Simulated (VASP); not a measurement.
Set up this calculation in VASP 6.6.1, as the native input.

- Task: single point
- Functional: PBEsol
- Potentials or basis: VASP PAW PBE potentials, release 64 (Co, Sn_d)
- Cutoff: 520 eV
- k mesh: 12 × 12 × 8
- Occupations: gaussian, width 0.1 eV
- Spin: no spin polarisation
- Dipole correction: no
- Further INCAR settings: ALGO = Fast; EDIFF = 1e-06; NBANDS = 44

The structure of CoSn lies in POSCAR:

```
CoSn
1.0
    5.3241101287      0.0000000000      0.0000000000
   -2.6620550643      4.6108146240      0.0000000000
    0.0000000000      0.0000000000      4.2518413235
Co Sn
3 3
Direct
    0.0000000000      0.5000000000      0.0000000000
    0.5000000000      0.5000000000      0.0000000000
    0.5000000000      0.0000000000      0.0000000000
    0.6666666667      0.3333333333      0.5000000000
    0.3333333333      0.6666666667      0.5000000000
    0.0000000000      0.0000000000      0.0000000000
```

This cell differs from its parent crystal: equal strain along all axes, cell held: +2.0 %.

The input as run:

INCAR

```
PREC = Accurate
ENCUT = 520
EDIFF = 1E-6
ISMEAR = 0
SIGMA = 0.1
LREAL = False
LASPH = True
NELM = 60
ALGO = Fast
ISIF = 2
LWAVE = False
LCHARG = False
GGA = PS
NBANDS = 44
```

KPOINTS

```
Automatic mesh
0
Gamma
  12 12 8
```

Potentials or basis: VASP PAW PBE potentials, release 64 (Co, Sn_d).

The run is started by

```bash
$ cat potpaw_PBE.64/Co/POTCAR potpaw_PBE.64/Sn_d/POTCAR > POTCAR
$ mpirun -np 1 vasp_std > vasp.out
```

Results of the run:

| Quantity | Value |
| --- | --- |
| Pressure | -7.5 GPa |
| Band gap on the k mesh | zero (an odd number of electrons rules out a gap without spin polarisation) |

Caveat: the cell differs from its parent crystal (equal strain along all axes, cell held: +2.0 %); the cell stands under tension; the PAW data sets were made with another functional, which shifts forces and pressure a little; spin-orbit coupling is left out, which moves the levels of the heavy elements; the run has no spin polarisation.

Run time: 7.9 min on 1 thread of AMD EPYC 9755 128-Core Processor, with other jobs on the host, peak memory 0.42 GiB.
